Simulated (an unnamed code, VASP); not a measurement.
## One calculation of MgI2, two programs

File INCAR:

```
SYSTEM = MgI2
PREC = Accurate ; ENCUT = 520
EDIFF = 1E-6 ; ISMEAR = 0
SIGMA = 0.01 ; LREAL = .False.
LASPH = .True. ; NELM = 80
ALGO = Normal ; ISIF = 2
LWAVE = .False. ; LCHARG = .False.
LDIPOL = .True. ; IDIPOL = 3
DIPOL = 0.5 0.5 0.291 ; NBANDS = 15
```

Contents of KPOINTS:

```
Automatic mesh
0
Gamma
  12 12 1
  0 0 0
```

POSCAR

```
MgI2
1.0
    4.0860463750      0.0000000000      0.0000000000
   -2.0430231875      3.5386199618      0.0000000000
    0.0000000000      0.0000000000     30.9076676032
Mg I
1 2
Direct
    0.3333333333      0.6666666667      0.2911898793
    0.6666666667      0.3333333333      0.3507496087
    0.6666666667      0.3333333333      0.2316301499
```

Input for the unnamed code:

```yaml
crystal:
  lattice:
    - [4.086046375, 0.0, 0.0]
    - [-2.0430231875, 3.5386199618, 0.0]
    - [0.0, 0.0, 30.9076676032]
  atoms:
    - { symbol: Mg, position: [0.3333333333, 0.6666666667, 0.2911898793] }
    - { symbol: I, position: [0.6666666667, 0.3333333333, 0.3507496087] }
    - { symbol: I, position: [0.6666666667, 0.3333333333, 0.2316301499] }
  periodic: [true, true, false]
kpoints:
  mp_grid: { grid: [12, 12, 1] }
  band_path:
    path:
      - [0.0, 0.0, 0.0]
      - [0.5, 0.0, 0.0]
      - [0.3333333333, 0.3333333333, 0.0]
      - [0.0, 0.5, 0.0]
    npoints: 1
hamiltonian:
  xc: lda
scf:
  occupations: { method: fixed }
  n_extra_bands: 4
output:
  forces: true
  stress: true
  eigenvalues: true
  write_density: true
  write_potential: true
  elf: true
  volumetric_format: npy
```

Alike in both runs: task single point; functional LDA; k mesh 12 × 12 × 1; no spin polarisation.

|  | VASP | unnamed code |
| --- | --- | --- |
| version | VASP 6.6.1 | unnamed code |
| potentials or method | VASP PAW LDA potentials, release 64 (Mg, I) | plane waves, PAW |
| plane-wave cutoff (eV) | 520 | 420 |
| occupations | gaussian, width 0.01 eV | fixed |
| valence electrons in the cell | 16 | 44 |

```tsv
	VASP	unnamed code	unnamed code less VASP
gap on the k mesh at the Fermi level (eV)	2.83	2.85	+0.017
rms of the force components (eV/Å)	0.115	0.109	-0.0059
```

LDA's correlation is that of Perdew and Zunger in VASP and of Perdew and Wang (1992) in the unnamed code. Atom by atom the forces differ by 0.006 eV/Å (rms over components). VASP's potentials hold 16 valence electrons a cell and the unnamed code's 44, so a difference there can come from the potentials and not from the codes. The unnamed code's warnings: xc potential rough in thin density.

Spin-orbit coupling is off throughout.

Cost of the runs:

|  | unnamed code | VASP |
| --- | --- | --- |
| wall time | 9.7 s | not given |
| run on | 2 threads | 1 core |
| processor | AMD EPYC 7R13 (Zen 3) | virtual AMD Turin |
| launch command | `dft run input.yaml --threads 2 --pin off --max-ram 20275MiB --backend cpu --events-out ev --progress --plain --runs-dir out` | `mpirun -np 1 vasp_std > vasp.out` |

Each run was timed once on a host shared with other jobs, which can slow it. A time includes anything else that the run computed. The unnamed code was a development build.
